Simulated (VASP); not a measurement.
# ZnS (an interface model) in VASP: single point with PBE

Aim: the single point of ZnS (an interface model) with PBE.

All numbers are computed with VASP 6.6.1; they aren't measurements. Logs are shortened: lines on timing, memory, paths and dates and some standing lists are left out, and cuts for length are marked.

**1. The cell of the first run**

The cell holds layers of an interface, 24 atoms: a = 3.849 Å, b = 3.849 Å, c = 37.726 Å, α = 90.00°, β = 90.00°, γ = 120.00°.

**2. Single point, PBE**

Input file INCAR:

```
PREC = Accurate ; ENCUT = 400
EDIFF = 1E-6 ; ISMEAR = 0
SIGMA = 0.03 ; LREAL = False
LASPH = True ; NELM = 120
ALGO = Normal ; ISIF = 2
LWAVE = False ; LCHARG = False
GGA = PE ; NBANDS = 126
GGA_COMPAT = False
```

Input file KPOINTS:

```
regular mesh
0
Gamma
  9 9 1
```

Input file POSCAR:

```
ZnS
1.0
    3.8492409039      0.0000000000      0.0000000000
   -1.9246204519      3.3335404080      0.0000000000
    0.0000000000      0.0000000000     37.7264228161
Zn S
12 12
Direct
    0.0000000000      0.0000000000      0.0000119621
    0.3333333333      0.6666666667      0.0834025040
    0.6666666667      0.3333333333      0.1666958696
    0.0000000000      0.0000000000      0.2500009544
    0.3333333333      0.6666666667      0.3333058546
    0.6666666667      0.3333333333      0.4166069165
    0.0000000000      0.0000000000      0.5000119621
    0.6666666667      0.3333333333      0.5834025040
    0.3333333333      0.6666666667      0.6666958696
    0.0000000000      0.0000000000      0.7500009544
    0.6666666667      0.3333333333      0.8333058546
    0.3333333333      0.6666666667      0.9166069165
    0.0000000000      0.0000000000      0.0625653456
    0.3333333333      0.6666666667      0.1458750140
    0.6666666667      0.3333333333      0.2291778924
    0.0000000000      0.0000000000      0.3124832477
    0.3333333333      0.6666666667      0.3957875575
    0.6666666667      0.3333333333      0.4790872883
    0.0000000000      0.0000000000      0.5625653456
    0.6666666667      0.3333333333      0.6458750140
    0.3333333333      0.6666666667      0.7291778924
    0.0000000000      0.0000000000      0.8124832477
    0.6666666667      0.3333333333      0.8957875575
    0.3333333333      0.6666666667      0.9790872883
```

Potentials or basis: VASP PAW PBE potentials, release 64 (Zn, S).

Command:

```bash
cat potpaw_PBE.64/Zn/POTCAR potpaw_PBE.64/S/POTCAR > POTCAR
mpirun -np 1 vasp_std > vasp.out
```

OUTCAR:

```text
PREC = Accurate
   ENCUT = 400
   EDIFF = 1E-6
   ISMEAR = 0
   LREAL = False
   LASPH = True
   NELM = 120
   ISIF = 2
   GGA = PE

 ion  position               nearest neighbor table
   1  0.000  0.000  0.000-  24 2.36  24 2.36  24 2.36  13 2.36
   2  0.333  0.667  0.083-  14 2.36  13 2.36  13 2.36  13 2.36
   3  0.667  0.333  0.167-  14 2.36  14 2.36  14 2.36  15 2.36
   4  0.000  0.000  0.250-  15 2.36  15 2.36  15 2.36  16 2.36
   5  0.333  0.667  0.333-  16 2.36  16 2.36  16 2.36  17 2.36
   6  0.667  0.333  0.417-  17 2.36  17 2.36  17 2.36  18 2.36
[... 16 lines left out ...]
  23  0.667  0.333  0.896-  12 2.36  12 2.36  12 2.36  11 2.36
  24  0.333  0.667  0.979-  12 2.36   1 2.36   1 2.36   1 2.36

  LATTYP: Found a hexagonal cell.
 ALAT       =     3.8492409039
 C/A-ratio  =     9.8010033038

  Lattice vectors:

 A1 = (   3.8492409039,   0.0000000000,   0.0000000000)
 A2 = (  -1.9246204519,   3.3335404080,   0.0000000000)
 A3 = (   0.0000000000,   0.0000000000,  37.7264228161)

Analysis of symmetry for initial positions (statically):
=====================================================================
 Subroutine PRICEL returns:
 Original cell was already a primitive cell.

 Routine SETGRP: Setting up the symmetry group for a
 hexagonal supercell.

 Subroutine GETGRP returns: Found 12 space group operations
 (whereof  6 operations were pure point group operations)
 out of a pool of 24 trial point group operations.

The static configuration has the point symmetry C_3v.
 The point group associated with its full space group is C_6v.

Analysis of symmetry for dynamics (positions and initial velocities):
=====================================================================
 Subroutine PRICEL returns:
 Original cell was already a primitive cell.

 Routine SETGRP: Setting up the symmetry group for a
 hexagonal supercell.

 Subroutine GETGRP returns: Found 12 space group operations
 (whereof  6 operations were pure point group operations)
 out of a pool of 24 trial point group operations.

The dynamic configuration has the point symmetry C_3v.
 The point group associated with its full space group is C_6v.

 Subroutine INISYM returns: Found 12 space group operations
 (whereof  6 operations are pure point group operations),
 and found     1 'primitive' translations

----------------------------------------------------------------------------------------

[... 128 lines left out ...]
   NFREE  =      0    steps in history (QN), initial steepest desc. (CG)
   ISIF   =      2    stress and relaxation
   ISYM   =      2    0-nonsym 1-usesym 2-fastsym
   POTIM  = 0.5000    time-step for ionic-motion
   TEBEG  =    0.0;   TEEND  =   0.0 temperature during run
   PSTRESS=    0.0 pullay stress
   NELECT =     216.0000    total number of electrons
   NUPDOWN=      -1.0000    fix difference up-down
   EMIN   =  10.00;   EMAX   =-10.00  energy-range for DOS
   EFERMI =   0.00;   METHOD = LEGACY
   ISMEAR =     0;   SIGMA  =   0.03  broadening in eV -4-tet -1-fermi 0-gaus
   EFERMI_NEDOS =   21; number of points for ismear=-14 and -15
   IALGO  =     38    algorithm
   IMIX   =      4    mixing-type and parameters
     AMIX     =   0.40;   BMIX     =  1.00
     AMIX_MAG =   1.60;   BMIX_MAG =  1.00
  volume/ion in A,a.u.               =      20.17       136.12
  Fermi-wavevector in a.u.,A,eV,Ry     =   1.250981  2.364011 21.292473  1.564953
  Thomas-Fermi vector in A             =   2.384950
   LORBIT       =      0    0 simple, 1 ext, 2 COOP (PROOUT), +10 PAW based schemes
   GGA     = PE    functional components
   LHFCALC =     F    Hartree Fock is set to
   AEXX    =    0.0000 exact exchange contribution
   IVDW    =     0    specifies the selected vdW correction
   LEPSILON=     F    determine dielectric tensor
   LRPA    =     F    only Hartree local field effects (RPA)
 non-spin polarized calculation
 Gauss-broadening in eV      SIGMA  =   0.03
  energy-cutoff  :      400.00
  volume of cell :      484.09
 maximum number of plane-waves:      8871
 NGX is ok and might be reduce to    28
   NGX = 13   NGY = 13   NGZ =123

 number of electron     216.0000025 magnetization

 Free energy of the ion-electron system (eV)
  ---------------------------------------------------
  ext. energy  EPLUGINS =         0.00000000
  ---------------------------------------------------
  free energy    TOTEN  =       -82.20296241 eV

  energy without entropy =      -82.20296241  energy(sigma->0) =      -82.20296241

 E-fermi :   2.0871     XC(G=0):  -9.5248

 val. band max:        1.9052834794   @ k =   0.0000   0.0000   0.0000
 cond. band min:       3.9324311879   @ k =   0.0000   0.0000   0.0000
 fundamental gap:      2.0271477085
 Fermi energy:         2.0870812003

 k-point     1 :       0.0000    0.0000    0.0000
  band No.  band energies     occupation
      1     -11.0873      2.00000
      2     -11.0389      2.00000
      3     -11.0339      2.00000
      4     -10.8937      2.00000
      5     -10.8907      2.00000
      6     -10.6830      2.00000
[... 1465 lines left out ...]
    119       7.2940      0.00000
    120       7.2940      0.00000
 [bands above 120 left out]

------------------------ aborting loop because EDIFF is reached ----------------------------------------

  FORCE on cell =-STRESS in cart. coord.  units (eV):
  Direction    XX          YY          ZZ          XY          YZ          ZX
  --------------------------------------------------------------------------------------
  -------------------------------------------------------------------------------------
  Total        0.0737265      0.0737265      0.2066300      0.0000000     -0.0000000      0.0000000
  in kB        0.2440101      0.2440101      0.6838763      0.0000000     -0.0000000      0.0000000
  external PRESSURE =       0.3906321 kB  Pullay stress =       0.0000000 kB

 VOLUME and BASIS-vectors are now :
 -----------------------------------------------------------------------------
  energy-cutoff  :      400.00
  volume of cell :      484.09
      direct lattice vectors                 reciprocal lattice vectors
     3.849240904  0.000000000  0.000000000     0.259791482  0.149990682  0.000000000
    -1.924620452  3.333540408  0.000000000     0.000000000  0.299981364  0.000000000
     0.000000000  0.000000000 37.726422816     0.000000000  0.000000000  0.026506621

 POSITION                                       TOTAL-FORCE (eV/Angst)
 -----------------------------------------------------------------------------------
      0.00000      0.00000      0.00045         0.000000      0.000000     -0.004585
     -0.00000      2.22236      3.14648         0.000000     -0.000000     -0.000399
      1.92462      1.11118      6.28884        -0.000000     -0.000000      0.000630
      0.00000      0.00000      9.43164         0.000000      0.000000     -0.000092
     -0.00000      2.22236     12.57444        -0.000000      0.000000     -0.002990
      1.92462      1.11118     15.71709        -0.000000      0.000000      0.001302
[... 16 lines left out ...]
      1.92462      1.11118     33.79486        -0.000000      0.000000      0.001289
     -0.00000      2.22236     36.93746         0.000000     -0.000000     -0.004363
 -----------------------------------------------------------------------------------
    total drift:                               -0.000003     -0.000005      0.000138

  FREE ENERGIE OF THE ION-ELECTRON SYSTEM (eV)
  ---------------------------------------------------
  free  energy   TOTEN  =       -82.2029624142 eV

  energy  without entropy=      -82.2029624142  energy(sigma->0) =      -82.20296241
```

Run time: 50 min. Hardware: 1 thread of Intel Xeon 8259CL, shared host; peak memory 0.63 GiB.

What came out:

- Free energy: -82.2030 eV
- Pressure: 0.0 GPa
- Largest force: 0.009 eV/Å
- Band gap on the k mesh: 2.03 eV

Forces in eV/Å, atoms in the order of the input:
```
Zn   0.000  0.000 -0.005
Zn   0.000  0.000  0.000
Zn   0.000  0.000  0.001
Zn   0.000  0.000  0.000
Zn   0.000  0.000 -0.003
Zn   0.000  0.000  0.001
Zn   0.000  0.000 -0.005
Zn   0.000  0.000  0.000
Zn   0.000  0.000  0.001
Zn   0.000  0.000  0.000
Zn   0.000  0.000 -0.003
Zn   0.000  0.000  0.001
S    0.000  0.000  0.009
S    0.000  0.000 -0.001
S    0.000  0.000  0.001
S    0.000  0.000  0.001
S    0.000  0.000  0.001
S    0.000  0.000 -0.004
S    0.000  0.000  0.009
S    0.000  0.000 -0.001
S    0.000  0.000  0.001
S    0.000  0.000  0.001
S    0.000  0.000  0.001
S    0.000  0.000 -0.004
```
